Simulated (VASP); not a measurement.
# PaTe2 (P4_2/mnm) in VASP: a series of runs, part 2 of 2

VASP 6.6.1. The steps go on from the part before.

### Step 3. Single point, PBE, collinear spin (40.12 Å³/atom)

This run uses another cell than the first one, of 40.12 Å³/atom.

File INCAR:

```
SYSTEM = PaTe2
  PREC = Accurate
  ENCUT = 500
  EDIFF = 1E-6
  ISMEAR = 0
  SIGMA = 0.05
  LREAL = .FALSE.
  LASPH = .TRUE.
  NELM = 200
  ALGO = Normal
  ISIF = 2
  LWAVE = .FALSE.
  LCHARG = .TRUE.
  ISPIN = 2
  MAGMOM = 0.94 0.94 0 0 0 0
  LORBIT = 11
  LMAXMIX = 6
  GGA = PE
  LELF = .TRUE.
  LVHAR = .TRUE.
  NBANDS = 38
  GGA_COMPAT = .FALSE.
```

File KPOINTS:

```
Automatic mesh
0
G
  4 4 8
  0 0 0
```

File POSCAR:

```
PaTe2
1.0
    7.4449815151      0.0000000000      0.0000033365
    0.0000000000      7.4449815151      0.0000000000
   -0.0000019464      0.0000000000      4.3431414592
Pa Te
2 4
Direct
    0.0000000000      0.0000000000      0.0000000000
    0.5000000000      0.5000000000      0.5000000000
    0.2952267022      0.2952267022      0.0000000000
    0.7952267022      0.2047732978      0.5000000000
    0.2047732978      0.7952267022      0.5000000000
    0.7047732978      0.7047732978      0.0000000000
```

Potentials or basis: VASP PAW PBE potentials, release 64 (Pa, Te).

Command:

```bash
$ cat potpaw_PBE.64/Pa/POTCAR potpaw_PBE.64/Te/POTCAR > POTCAR
$ mpirun -np 1 vasp_std > vasp.out
```

OUTCAR:

```text
SYSTEM = PaTe2
   PREC = Accurate
   ENCUT = 500
   EDIFF = 1E-6
   ISMEAR = 0
   LREAL = .FALSE.
   LASPH = .TRUE.
   NELM = 200
   ISIF = 2
   ISPIN = 2
   LORBIT = 11
   GGA = PE

 ion  position               nearest neighbor table
   1  0.000  0.000  0.000-   5 3.06   4 3.06   4 3.06   5 3.06   3 3.11   6 3.11
   2  0.500  0.500  0.500-   6 3.06   3 3.06   3 3.06   6 3.06   5 3.11   4 3.11
   3  0.295  0.295  0.000-   2 3.06   2 3.06   1 3.11
   4  0.795  0.205  0.500-   1 3.06   1 3.06   2 3.11
   5  0.205  0.795  0.500-   1 3.06   1 3.06   2 3.11
   6  0.705  0.705  0.000-   2 3.06   2 3.06   1 3.11

  LATTYP: Found a simple tetragonal cell.
 ALAT       =     7.4449815151
 C/A-ratio  =     0.5833649755

  Lattice vectors:
[... 2146 lines left out ...]
  -------------------------------------------------------------------------------------
  Total       -1.2078196     -1.2078196     -1.2884100     -0.0000000      0.0000000      0.0000000
  in kB       -8.0386188     -8.0386188     -8.5749866     -0.0000000      0.0000000      0.0000002
  external PRESSURE =      -8.2174081 kB  Pullay stress =       0.0000000 kB

 VOLUME and BASIS-vectors are now :
 -----------------------------------------------------------------------------
  energy-cutoff  :      500.00
  volume of cell :      240.73
      direct lattice vectors                 reciprocal lattice vectors
     7.444981515  0.000000000  0.000003337     0.134318668  0.000000000  0.000000060
     0.000000000  7.444981515  0.000000000     0.000000000  0.134318668  0.000000000
    -0.000001946  0.000000000  4.343141459    -0.000000103  0.000000000  0.230248084

 POSITION                                       TOTAL-FORCE (eV/Angst)
 -----------------------------------------------------------------------------------
      0.00000      0.00000      0.00000         0.000000      0.000000      0.000000
      3.72249      3.72249      2.17157         0.000000      0.000000      0.000000
      2.19796      2.19796      0.00000        -0.002515     -0.002515     -0.000000
      5.92045      1.52453      2.17157        -0.002515      0.002515     -0.000000
      1.52453      5.92045      2.17157         0.002515     -0.002515      0.000000
      5.24702      5.24702      0.00000         0.002515      0.002515      0.000000
 -----------------------------------------------------------------------------------
    total drift:                               -0.000000      0.000000      0.000000

  FREE ENERGIE OF THE ION-ELECTRON SYSTEM (eV)
  ---------------------------------------------------
  free  energy   TOTEN  =       -35.3457742052 eV

  energy  without entropy=      -35.3405175306  energy(sigma->0) =      -35.34314587

 total charge

# of ion       s       p       d       f       tot
--------------------------------------------------
    1        2.143   5.864   0.977   1.450  10.434
    2        2.143   5.864   0.977   1.450  10.434
    3        1.355   2.087   0.018   0.000   3.460
    4        1.355   2.087   0.018   0.000   3.460
    5        1.355   2.087   0.018   0.000   3.460
    6        1.355   2.087   0.018   0.000   3.460
--------------------------------------------------
tot          9.705  20.076   2.027   2.900  34.708

 magnetization (x)

# of ion       s       p       d       f       tot
--------------------------------------------------
    1        0.016   0.014   0.114   0.812   0.956
    2        0.016   0.014   0.114   0.812   0.956
    3       -0.003  -0.046   0.007   0.000  -0.042
    4       -0.003  -0.046   0.007   0.000  -0.042
    5       -0.003  -0.046   0.007   0.000  -0.042
    6       -0.003  -0.046   0.007   0.000  -0.042
--------------------------------------------------
tot          0.018  -0.155   0.257   1.624   1.744
```

OSZICAR:

```text
N       E                     dE             d eps       ncg     rms          rms(c)
DAV:   1     0.477429192833E+03    0.47743E+03   -0.17621E+04  4560   0.110E+03
DAV:   2     0.503528587452E+02   -0.42708E+03   -0.40957E+03  5352   0.274E+02
DAV:   3    -0.270765893276E+02   -0.77429E+02   -0.71180E+02  6042   0.115E+02
DAV:   4    -0.353294399467E+02   -0.82529E+01   -0.81271E+01  8280   0.379E+01
DAV:   5    -0.355977735872E+02   -0.26833E+00   -0.26180E+00  7110   0.647E+00    0.441E+01
DAV:   6    -0.356020862657E+02   -0.43127E-02   -0.44821E+00  7740   0.132E+01    0.276E+01
DAV:   7    -0.367062090486E+02   -0.11041E+01   -0.11426E+01  7310   0.150E+01    0.137E+01
DAV:   8    -0.354656924729E+02    0.12405E+01   -0.10500E+01  7178   0.195E+01    0.478E+00
DAV:   9    -0.353756201894E+02    0.90072E-01   -0.66338E-01  6568   0.379E+00    0.196E+00
DAV:  10    -0.353440717281E+02    0.31548E-01   -0.16351E-01  7976   0.148E+00    0.143E+00
DAV:  11    -0.353438579819E+02    0.21375E-03   -0.20824E-02  8132   0.599E-01    0.756E-01
DAV:  12    -0.353452195070E+02   -0.13615E-02   -0.37754E-03  7684   0.273E-01    0.231E-01
DAV:  13    -0.353455248406E+02   -0.30533E-03   -0.14354E-03  7308   0.187E-01    0.137E-01
DAV:  14    -0.353457184071E+02   -0.19357E-03   -0.29049E-04  7070   0.849E-02    0.841E-02
DAV:  15    -0.353457682753E+02   -0.49868E-04   -0.48500E-05  6952   0.493E-02    0.652E-02
DAV:  16    -0.353457712377E+02   -0.29624E-05   -0.68460E-05  7920   0.369E-02    0.300E-02
DAV:  17    -0.353457735559E+02   -0.23182E-05   -0.56048E-06  5518   0.149E-02    0.799E-03
DAV:  18    -0.353457742052E+02   -0.64933E-06   -0.17036E-06  3600   0.815E-03
   1 F= -.35345774E+02 E0= -.35343146E+02  d E =-.525667E-02  mag=     2.0000
```

Run time: 23 min. Hardware: 1 thread of Intel Xeon 8259CL, shared host; peak memory 0.63 GiB.

Results:

```yaml
Free_energy: -35.3458 eV
Pressure: -0.8 GPa
Largest_force: 0.004 eV/Å
Band_gap_on_the_k_mesh: zero (filled and empty bands overlap)
Net_moment: 2.00 μB per cell
Site_moments: Pa +0.96; Te -0.04 μB
Valence_electrons_inside_the_program's_atomic_spheres: Pa 10.43; Te 3.46
```

Forces in eV/Å, atoms in the order of the input:
```
Pa   0.000  0.000  0.000
Pa   0.000  0.000  0.000
Te  -0.003 -0.003  0.000
Te  -0.003  0.003  0.000
Te   0.003 -0.003  0.000
Te   0.003  0.003  0.000
```

Caveat: spin-orbit coupling is left out, which moves the levels of the heavy elements.

### Step 4. Single point, PBE, collinear spin

This run uses another cell than the first one, of 51.27 Å³/atom.

File INCAR:

```
SYSTEM = PaTe2
PREC = Accurate
ENCUT = 520
EDIFF = 1E-7
ISMEAR = 0
SIGMA = 0.05
LREAL = .FALSE.
LASPH = .TRUE.
NELM = 150
ALGO = Normal
ISIF = 2
LWAVE = .FALSE.
LCHARG = .FALSE.
ISPIN = 2
MAGMOM = 1 1 0 0 0 0
LORBIT = 11
LMAXMIX = 6
GGA = PE
NBANDS = 38
```

File KPOINTS:

```
regular mesh
0
G
  4 4 4
  0 0 0
```

File POSCAR:

```
PaTe2
1.0
    7.8169709257      0.0000000000      0.0000000000
    0.0000000000      7.8169709257      0.0000000000
    0.0000000000      0.0000000000      5.0341687678
Pa Te
2 4
Direct
    0.0000000000      0.0000000000      0.0000000000
    0.5000000000      0.5000000000      0.5000000000
    0.3049600000      0.3049600000      0.0000000000
    0.8049600000      0.1950400000      0.5000000000
    0.1950400000      0.8049600000      0.5000000000
    0.6950400000      0.6950400000      0.0000000000
```

Command:

```bash
$ cat potpaw_PBE.64/Pa/POTCAR potpaw_PBE.64/Te/POTCAR > POTCAR
$ mpirun -np 1 vasp_std > vasp.out
```

Wall time 11 min (1 thread of Intel Xeon Platinum 8488C (Sapphire Rapids), shared host); peak memory 0.65 GiB.

Results (log left out):

```yaml
Free_energy: -33.4584 eV
Pressure: -6.8 GPa
Largest_force: 0.285 eV/Å
Band_gap_on_the_k_mesh: zero (filled and empty bands overlap)
Net_moment: 2.00 μB per cell
Site_moments: Pa +1.13; Te -0.06 μB
Valence_electrons_inside_the_program's_atomic_spheres: Pa 10.15; Te 3.37
```

Forces on the atoms (eV/Å):
```
Pa   0.000  0.000  0.000
Pa   0.000  0.000  0.000
Te   0.201  0.201  0.000
Te   0.201 -0.201  0.000
Te  -0.201  0.201  0.000
Te  -0.201 -0.201  0.000
```

Stress tensor (GPa, compression positive):
```
-6.05  0.00  0.00
 0.00 -6.05  0.00
 0.00  0.00 -8.17
```

Levels at points of the mesh, in eV from the Fermi level:
Spin up:
```tsv
k point	band 22	band 23	band 24	band 25	band 26	band 27	band 28	band 29	band 30	band 31
(0.00, 0.00, 0.00)	-1.06	-1.06	-0.18	-0.03	0.03	0.04	0.04	0.08	0.11	0.16
(0.50, 0.00, 0.00)	-1.51	-0.84	-0.84	0.00	0.00	0.05	0.05	0.09	0.09	0.12
(0.50, 0.50, 0.00)	-1.32	-1.31	-1.31	-0.01	-0.01	0.04	0.04	0.10	0.10	0.14
(0.00, 0.00, 0.50)	-1.44	-1.12	-1.12	-0.18	-0.18	0.03	0.03	0.08	0.08	0.09
(0.50, 0.00, 0.50)	-1.45	-1.11	-1.11	-0.16	-0.16	0.04	0.04	0.06	0.06	0.19
(0.50, 0.50, 0.50)	-1.08	-0.94	-0.94	-0.17	-0.17	0.03	0.03	0.11	0.11	0.20
```
Spin down:
| k point | band 21 | band 22 | band 23 | band 24 | band 25 | band 26 | band 27 | band 28 |
| --- | --- | --- | --- | --- | --- | --- | --- | --- |
| (0.00, 0.00, 0.00) | -1.15 | -0.98 | -0.98 | -0.27 | 0.56 | 0.56 | 0.63 | 0.67 |
| (0.50, 0.00, 0.00) | -1.42 | -1.42 | -0.85 | -0.85 | 0.57 | 0.57 | 0.65 | 0.65 |
| (0.50, 0.50, 0.00) | -1.35 | -1.35 | -1.26 | -1.26 | 0.53 | 0.53 | 0.65 | 0.65 |
| (0.00, 0.00, 0.50) | -1.46 | -1.46 | -1.16 | -1.16 | 0.55 | 0.55 | 0.65 | 0.65 |
| (0.50, 0.00, 0.50) | -1.46 | -1.46 | -1.09 | -1.09 | 0.58 | 0.58 | 0.64 | 0.64 |
| (0.50, 0.50, 0.50) | -1.09 | -1.09 | -0.91 | -0.91 | 0.63 | 0.63 | 0.64 | 0.64 |

Caveat: the cell stands under tension; spin-orbit coupling is left out, which moves the levels of the heavy elements.

### Step 5. The runs side by side

| cell | k mesh | cutoff (eV) | gap on the mesh (eV) | pressure (GPa) | moment (μB) | largest force (eV/Å) |
| --- | --- | --- | --- | --- | --- | --- |
| a = 7.369, b = 7.369, c = 4.108 Å, 6 atoms, atomic positions A | 4 × 4 × 8 | 520 | 0.15 | 2.6 | 2.00 | 0.01 |
| a = 7.445, b = 7.445, c = 4.343 Å, 6 atoms, atomic positions B | 4 × 4 × 8 | 500 | none | -0.8 | 2.00 | - |
| a = 7.817, b = 7.817, c = 5.034 Å, 6 atoms, atomic positions C | 4 × 4 × 4 | 520 | none | -6.8 | 2.00 | 0.28 |

Alike in all rows: task single point; level PBE; potentials or basis VASP PAW PBE potentials, release 64 (Pa, Te); spin collinear; smearing gaussian 0.05 eV.

Caveats: spin-orbit coupling is left out, which moves the levels of the heavy elements; the cell stands under tension (at least some runs).

Total energies depend on the potentials used, so only differences within one code and one set of settings carry meaning.
